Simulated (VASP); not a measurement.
Wanted: the native input for a VASP 6.6.1 run.

| Property | Result |
| --- | --- |
| Task | relaxation of cell and atoms |
| Functional | PBE |
| Potentials or basis | VASP PAW PBE potentials, release 64 (Al, Pt) |
| Cutoff | 500 eV |
| k mesh | 6 × 6 × 6 |
| Occupations | gaussian, width 0.1 eV |
| Spin | no spin polarisation |
| Dipole correction | no |
| Further INCAR settings | ALGO = Normal; EDIFF = 1e-07; IBRION = 2; EDIFFG = -0.04; NSW = 90; ISIF = 3 |

The structure of AlPt2 lies in POSCAR:

```
AlPt2
1.0
    0.0000000000      3.0242750700      3.0242750700
    3.0242750700      0.0000000000      3.0242750700
    3.0242750700      3.0242750700      0.0000000000
Al Pt
1 2
Direct
    0.0000000000      0.0000000000      0.0000000000
    0.2500000000      0.2500000000      0.2500000000
    0.7500000000      0.7500000000      0.7500000000
```

The cell was generated, and may not be a known phase.

These files were run (other wordings do the same):

INCAR

```
SYSTEM = AlPt2
ALGO = Normal
EDIFF = 1E-7
EDIFFG = -0.04
ENCUT = 500
GGA = PE
GGA_COMPAT = .FALSE.
IBRION = 2
ISIF = 3
ISMEAR = 0
LASPH = .TRUE.
LCHARG = .FALSE.
LREAL = .FALSE.
LWAVE = .FALSE.
NELM = 120
NELMIN = 4
NSW = 90
PREC = Accurate
SIGMA = 0.1
```

KPOINTS

```
k-points
0
G
  6 6 6
  0 0 0
```

Potentials or basis: VASP PAW PBE potentials, release 64 (Al, Pt).

Run with:

```sh
$ cat potpaw_PBE.64/Al/POTCAR potpaw_PBE.64/Pt/POTCAR > POTCAR
$ mpirun -np 1 vasp_std > vasp.out
```

Results of the run:

The relaxed volume is 16.43 Å³/atom and the relaxed cell is a = 4.115 Å, b = 4.115 Å, c = 4.115 Å, α = 60.00°, β = 60.00°, γ = 60.00°. The space group after relaxing (to 0.1 Å) is Fm-3m (No. 225). The energy gained by relaxing is 106.5 meV/atom, the ionic steps are 4 and the pressure after relaxing is -0.1 GPa. The band gap on the k mesh is zero (an odd number of electrons rules out a gap without spin polarisation).

Caveat: spin-orbit coupling is left out, which moves the levels of the heavy elements.

Run time: 30 s on 1 thread of Intel Xeon 8481C, on a shared host, peak memory 0.19 GiB.
